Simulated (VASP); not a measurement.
# ZrNF3 (R3m) in VASP: single point with revPBE

Aim: the single point of ZrNF3 with revPBE.

Program: VASP 6.6.1. These are calculated values, not measurements. Logs are shortened: lines on timing, memory, paths and dates and some standing lists are left out, and cuts for length are marked.

### 1 The cell of the first run

It takes space group R3m (No. 160, trigonal). The conventional cell has a = 5.137 Å, b = 5.137 Å, c = 8.572 Å, α = 90.00°, β = 90.00°, γ = 120.00°. Zr (site symmetry 3m) has 9 F at 2.69 to 2.73 Å and 4 N at 3.03 to 3.47 Å within 3.5 Å. Within 1.6 Å of N (site symmetry 3m) lie 3 F at 1.19 Å. F (site symmetry m) has 1 N at 1.19 Å within 1.6 Å.

### 2 Single point, revPBE

File INCAR:

```
SYSTEM = ZrNF3
PREC = Accurate ; ENCUT = 600
EDIFF = 1E-6 ; ISMEAR = -1
SIGMA = 0.1 ; LREAL = .False.
LASPH = .True. ; NELM = 120
ALGO = Normal ; ISIF = 2
LWAVE = .False. ; LCHARG = .False.
GGA = RE ; NBANDS = 27
GGA_COMPAT = .False.
```

File KPOINTS:

```
Automatic mesh
0
Gamma
  9 9 9
  0 0 0
```

File POSCAR:

```
ZrNF3
1.0
    2.5684370000      1.4828870000      2.8572510000
   -2.5684370000      1.4828870000      2.8572510000
    0.0000000000     -2.9657740000      2.8572510000
Zr N F
1 1 3
Direct
    0.0000000000      0.0000000000      0.0000000000
    0.4050000000      0.4050000000      0.4050000000
    0.5650000000      0.1720000000      0.5650000000
    0.5650000000      0.5650000000      0.1720000000
    0.1720000000      0.5650000000      0.5650000000
```

Potentials or basis: VASP PAW PBE potentials, release 64 (Zr_sv, N, F).

Run with:

```console
$ cat potpaw_PBE.64/Zr_sv/POTCAR potpaw_PBE.64/N/POTCAR potpaw_PBE.64/F/POTCAR > POTCAR
$ mpirun -np 1 vasp_std > vasp.out
```

OUTCAR:

```text
SYSTEM = ZrNF3
   PREC = Accurate
   ENCUT = 600
   EDIFF = 1E-6
   ISMEAR = -1
   LREAL = .False.
   LASPH = .True.
   NELM = 120
   ISIF = 2
   GGA = RE

 ion  position               nearest neighbor table
   1  0.000  0.000  0.000-   4 2.69   3 2.69   5 2.69   5 2.73   3 2.73   5 2.73   3 2.73   4 2.73
                             4 2.73
   2  0.405  0.405  0.405-   4 1.19   3 1.19   5 1.19
   3  0.565  0.172  0.565-   2 1.19   1 2.69   1 2.73   1 2.73
   4  0.565  0.565  0.172-   2 1.19   1 2.69   1 2.73   1 2.73
   5  0.172  0.565  0.565-   2 1.19   1 2.69   1 2.73   1 2.73

  LATTYP: Found a trigonal (rhomboedric) cell.
 ALAT       =     4.1182163317
 COS(alpha) =     0.2220538825

  Lattice vectors:

 A1 = (   2.5684370000,   1.4828870000,   2.8572510000)
 A2 = (  -2.5684370000,   1.4828870000,   2.8572510000)
 A3 = (   0.0000000000,  -2.9657740000,   2.8572510000)

Analysis of symmetry for initial positions (statically):
=====================================================================
 Subroutine PRICEL returns:
 Original cell was already a primitive cell.

 Routine SETGRP: Setting up the symmetry group for a
 trigonal (rhombohedral) supercell.

 Subroutine GETGRP returns: Found  6 space group operations
 (whereof  6 operations were pure point group operations)
 out of a pool of 12 trial point group operations.

The static configuration has the point symmetry C_3v.

Analysis of symmetry for dynamics (positions and initial velocities):
=====================================================================
 Subroutine PRICEL returns:
 Original cell was already a primitive cell.

 Routine SETGRP: Setting up the symmetry group for a
 trigonal (rhombohedral) supercell.

 Subroutine GETGRP returns: Found  6 space group operations
 (whereof  6 operations were pure point group operations)
 out of a pool of 12 trial point group operations.

The dynamic configuration has the point symmetry C_3v.

 Subroutine INISYM returns: Found  6 space group operations
 (whereof  6 operations are pure point group operations),
 and found     1 'primitive' translations

----------------------------------------------------------------------------------------

                                     Primitive cell
[... 94 lines left out ...]
   LASPH  =      T    aspherical Exc in radial PAW
   ENCUT  =  600.0 eV  44.10 Ry    6.64 a.u.   8.23  8.23  8.23*2*pi/ulx,y,z
   NELM   =    120;   NELMIN=  2; NELMDL= -5     # of ELM steps
   EDIFF  = 0.1E-05   stopping-criterion for ELM
   LREAL  =      F    real-space projection
   EDIFFG = 0.1E-04   stopping-criterion for IOM
   NSW    =      0    number of steps for IOM
   IBRION =     -1    ionic relax: 0-MD 1-quasi-New 2-CG
   NFREE  =      0    steps in history (QN), initial steepest desc. (CG)
   ISIF   =      2    stress and relaxation
   ISYM   =      2    0-nonsym 1-usesym 2-fastsym
   POTIM  = 0.5000    time-step for ionic-motion
   TEBEG  =    0.0;   TEEND  =   0.0 temperature during run
   PSTRESS=    0.0 pullay stress
   NELECT =      38.0000    total number of electrons
   NUPDOWN=      -1.0000    fix difference up-down
   EMIN   =  10.00;   EMAX   =-10.00  energy-range for DOS
   EFERMI =   0.00;   METHOD = LEGACY
   ISMEAR =    -1;   SIGMA  =   0.10  broadening in eV -4-tet -1-fermi 0-gaus
   EFERMI_NEDOS =   21; number of points for ismear=-14 and -15
   IALGO  =     38    algorithm
   IMIX   =      4    mixing-type and parameters
     AMIX     =   0.40;   BMIX     =  1.00
     AMIX_MAG =   1.60;   BMIX_MAG =  1.00
  volume/ion in A,a.u.               =      13.06        88.13
  Fermi-wavevector in a.u.,A,eV,Ry     =   1.366817  2.582910 25.418264  1.868190
  Thomas-Fermi vector in A             =   2.492925
   LORBIT       =      0    0 simple, 1 ext, 2 COOP (PROOUT), +10 PAW based schemes
   GGA     = RE    functional components
   LHFCALC =     F    Hartree Fock is set to
   AEXX    =    0.0000 exact exchange contribution
   IVDW    =     0    specifies the selected vdW correction
   LEPSILON=     F    determine dielectric tensor
   LRPA    =     F    only Hartree local field effects (RPA)
 non-spin polarized calculation
  energy-cutoff  :      600.00
  volume of cell :       65.29
 maximum number of plane-waves:      2195
 NGX is ok and might be reduce to    36

 number of electron      37.9999992 magnetization

 Free energy of the ion-electron system (eV)
  ---------------------------------------------------
  ext. energy  EPLUGINS =         0.00000000
  ---------------------------------------------------
  free energy    TOTEN  =        -9.64799924 eV

  energy without entropy =       -9.51085347  energy(sigma->0) =       -9.57942635

 E-fermi :   7.6702     XC(G=0):  -9.9356

 val. band max:        7.6650331271   @ k =  -0.3333   0.3333   0.2222
 cond. band min:       7.6704810244   @ k =   0.4444   0.2222   0.1111
 fundamental gap:      0.0054478973
 Fermi energy:         7.6702446092

 k-point     1 :       0.0000    0.0000    0.0000
  band No.  band energies     occupation
      1     -42.4624      2.00000
      2     -29.9387      2.00000
      3     -25.6212      2.00000
      4     -25.6212      2.00000
      5     -20.6217      2.00000
      6     -20.6217      2.00000
[... 709 lines left out ...]
     26      11.7951      0.00000
     27      13.5304      0.00000

 [... further k-points ...]

------------------------ aborting loop because EDIFF is reached ----------------------------------------

  FORCE on cell =-STRESS in cart. coord.  units (eV):
  Direction    XX          YY          ZZ          XY          YZ          ZX
  --------------------------------------------------------------------------------------
  -------------------------------------------------------------------------------------
  Total       30.9410295     30.9409964      6.3756700      0.0000000      0.0000000      0.0000000
  in kB      759.2218930    759.2210806    156.4443169      0.0000000      0.0000000      0.0000000
  external PRESSURE =     558.2957635 kB  Pullay stress =       0.0000000 kB

 VOLUME and BASIS-vectors are now :
 -----------------------------------------------------------------------------
  energy-cutoff  :      600.00
  volume of cell :       65.29
      direct lattice vectors                 reciprocal lattice vectors
     2.568437000  1.482887000  2.857251000     0.194670922  0.112393370  0.116662251
    -2.568437000  1.482887000  2.857251000    -0.194670922  0.112393370  0.116662251
     0.000000000 -2.965774000  2.857251000     0.000000000 -0.224786739  0.116662251

 POSITION                                       TOTAL-FORCE (eV/Angst)
 -----------------------------------------------------------------------------------
      0.00000      0.00000      0.00000        -0.000000      0.000000     -0.021982
      0.00000      0.00000      3.47156        -0.000000      0.000000    -13.220726
      1.00940     -0.58277      3.72014        10.820669     -6.247313      4.414236
      0.00000      1.16555      3.72014        -0.000000     12.494625      4.414236
     -1.00940     -0.58277      3.72014       -10.820669     -6.247313      4.414236
 -----------------------------------------------------------------------------------
    total drift:                                0.000000      0.000085      0.000990

  FREE ENERGIE OF THE ION-ELECTRON SYSTEM (eV)
  ---------------------------------------------------
  free  energy   TOTEN  =        -9.6479992425 eV

  energy  without entropy=       -9.5108534666  energy(sigma->0) =       -9.57942635
```

Wall time 2.2 min (1 thread of Intel Xeon (Emerald Rapids), shared host); peak memory 0.32 GiB.

What came out:

```yaml
Free_energy: -9.6480 eV
Pressure: 55.8 GPa
Largest_force: 13.251 eV/Å
Band_gap_on_the_k_mesh: zero (bands 19 and 20 overlap by 1.14 eV)
```

Forces on the atoms (eV/Å):
```
Zr    0.000   0.000  -0.022
N     0.000   0.000 -13.221
F    10.821  -6.247   4.414
F     0.000  12.495   4.414
F   -10.821  -6.247   4.414
```

Stress tensor (GPa, compression positive):
```
75.92  0.00  0.00
 0.00 75.92  0.00
 0.00  0.00 15.64
```

Levels at points of the mesh, in eV from the Fermi level:
| k point | band 17 | band 18 | band 19 | band 20 | band 21 | band 22 |
| --- | --- | --- | --- | --- | --- | --- |
| (0.00, 0.00, 0.00) | -4.34 | -1.51 | -0.97 | -0.97 | 0.70 | 0.95 |

Caveat: the standard files for N, O and F lose accuracy on very short bonds; the stress differs along the axes, from 16 to 76 GPa; the PAW data sets were made with another functional, which shifts forces and pressure a little.
